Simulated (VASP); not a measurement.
Write the native input for VASP 6.6.1 that does the following.

| Property | Result |
| --- | --- |
| Task | single point |
| Functional | PBE |
| Potentials or basis | VASP PAW PBE potentials, release 64 (Be, Se, S) |
| Cutoff | 600 eV |
| k mesh | 3 × 3 × 2 |
| Occupations | gaussian, width 0.15 eV |
| Spin | no spin polarisation |
| Dipole correction | no |
| Further INCAR settings | ALGO = Normal; EDIFF = 1e-06; NBANDS = 21 |

The structure of Be3Se2S lies in POSCAR:

```
Be3Se2S
1.0
    3.8768730629      0.0000000000      0.0000000000
   -1.9384365315      3.3574705597      0.0000000000
    0.0000000000      0.0000000000      6.9396937665
Be Se S
3 2 1
Direct
    0.6666666667      0.3333333333      0.6287357023
    0.3333333333      0.6666666667      0.3712642977
    0.0000000000      0.0000000000      0.5000000000
    0.6666666667      0.3333333333      0.2662705741
    0.3333333333      0.6666666667      0.7337294259
    0.0000000000      0.0000000000      0.0000000000
```

The cell was generated, and may not be a known phase.

These files were run (other wordings do the same):

INCAR

```
SYSTEM = Be3Se2S
PREC = Accurate
ENCUT = 600
EDIFF = 1E-6
ISMEAR = 0
SIGMA = 0.15
LREAL = .FALSE.
LASPH = .TRUE.
NELM = 120
ALGO = Normal
ISIF = 2
LWAVE = .FALSE.
LCHARG = .FALSE.
GGA = PE
NBANDS = 21
GGA_COMPAT = .FALSE.
```

KPOINTS

```
Automatic mesh
0
G
  3 3 2
  0 0 0
```

Potentials or basis: VASP PAW PBE potentials, release 64 (Be, Se, S).

Command:

```sh
$ cat potpaw_PBE.64/Be/POTCAR potpaw_PBE.64/Se/POTCAR potpaw_PBE.64/S/POTCAR > POTCAR
$ mpirun -np 1 vasp_std > vasp.out
```

It gave:

| Property | Result |
| --- | --- |
| Pressure | 0.0 GPa |
| Largest force | 0.008 eV/Å |
| Band gap on the k mesh | zero (bands 12 and 13 overlap by 0.26 eV) |

Caveat: the k points lie up to 0.62 Å⁻¹ apart; semilocal functionals underestimate gaps, and a narrow one can read as zero.

It took 19 s on 1 thread of Intel Xeon 8481C, with other jobs on the host, peak memory 0.23 GiB.
